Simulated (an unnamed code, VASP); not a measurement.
**Two plane-wave programs on SnSe**

```
CELL_PARAMETERS angstrom
0.00000 2.64542 2.64542
2.64542 0.00000 2.64542
2.64542 2.64542 0.00000
ATOMIC_POSITIONS crystal
Sn 0.00000 0.00000 0.00000
Se 0.50000 0.50000 0.50000
```

Alike in both runs: task relaxation of cell and atoms; functional PBEsol; k mesh 14 × 14 × 14; occupations fermi-dirac, width 0.08 eV; no spin polarisation.

```csv
,VASP,unnamed code
version,VASP 6.6.1,unnamed code
potentials or method,"VASP PAW PBE potentials, release 64 (Sn_d, Se)","PAW with the unnamed code's default frozen-core files, scalar-relativistic"
plane-wave cutoff (eV),600,420
valence electrons in the cell,20,30
```

The unnamed code gave:

- relaxed volume (Å³/atom): 26.32
- relaxed length of the cell vector where the two differ most in proportion (Å): 4.207

**Question.** Which values does VASP return?

**Answer.** Relaxed volume (Å³/atom): 26.34; relaxed length of the cell vector where the two differ most in proportion (Å): 4.208.

VASP's potentials were made for PBE, not for PBEsol. VASP's potentials hold 20 valence electrons a cell and the unnamed code's 30, so a difference there can come from the potentials and not from the codes.

Noted on VASP's run: the volume moved by over 15 %.

Cost of the runs:

|  | VASP | unnamed code |
| --- | --- | --- |
| wall time | not given | 42 s |
| run on | 1 core | 1 thread |
| processor | AMD EPYC 7R13 | Intel Xeon Platinum 8259CL (Skylake/Cascade Lake) |
| launch command | `mpirun -np 1 vasp_std > vasp.out` | `dft run input.yaml --threads 1 --pin off --max-ram 2048MiB --backend cpu --events-out ev --progress --plain --runs-dir out` |

Each time is that of a single run on a shared host, so it is rough. The unnamed code's time covers its whole relaxation, of 8 steps. The unnamed code was a development build.
